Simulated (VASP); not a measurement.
Wanted: the native input for a VASP 6.6.1 run.

```
Task                   : single point
Functional             : PBE
Potentials or basis    : VASP PAW PBE potentials, release 64 (Ga_d, Sb)
Cutoff                 : 520 eV
k mesh                 : 16 × 16 × 16
Occupations            : gaussian, width 0.15 eV
Spin                   : no spin polarisation
Dipole correction      : no
Further INCAR settings : ALGO = Normal; EDIFF = 1e-06; NBANDS = 16
```

The structure of GaSb lies in POSCAR:

```
GaSb
1.0
   -2.6968000000      2.6968000000      1.5811567257
    2.6968000000     -2.6968000000      1.5811567257
    2.6968000000      2.6968000000     -1.5811567257
Ga Sb
1 1
Direct
    0.2500000000      0.7500000000      0.5000000000
    0.0000000000      0.0000000000      0.0000000000
```

One way to write it, as run:

INCAR

```
SYSTEM = GaSb
PREC = Accurate ; ENCUT = 520
EDIFF = 1E-6 ; ISMEAR = 0
SIGMA = 0.15 ; LREAL = .FALSE.
LASPH = .TRUE. ; NELM = 60
ALGO = Normal ; ISIF = 2
LWAVE = .FALSE. ; LCHARG = .TRUE.
GGA = PE ; LELF = .TRUE.
LVHAR = .TRUE. ; NBANDS = 16
```

KPOINTS

```
regular mesh
0
G
  16 16 16
  0 0 0
```

Potentials or basis: VASP PAW PBE potentials, release 64 (Ga_d, Sb).

Run with:

```sh
$ cat potpaw_PBE.64/Ga_d/POTCAR potpaw_PBE.64/Sb/POTCAR > POTCAR
$ mpirun -np 1 vasp_std > vasp.out
```

Results of the run:

```json
{"Pressure": "3.1 GPa", "Band gap on the k mesh": "zero (bands 9 and 10 overlap by 5.13 eV)"}
```

Caveat: the cell stands under pressure; spin-orbit coupling is left out, which moves the levels of the heavy elements.

Wall time 67 s on 1 thread of Intel(R) Xeon(R) 6975P-C (Granite Rapids), on a shared host, peak memory 0.38 GiB.
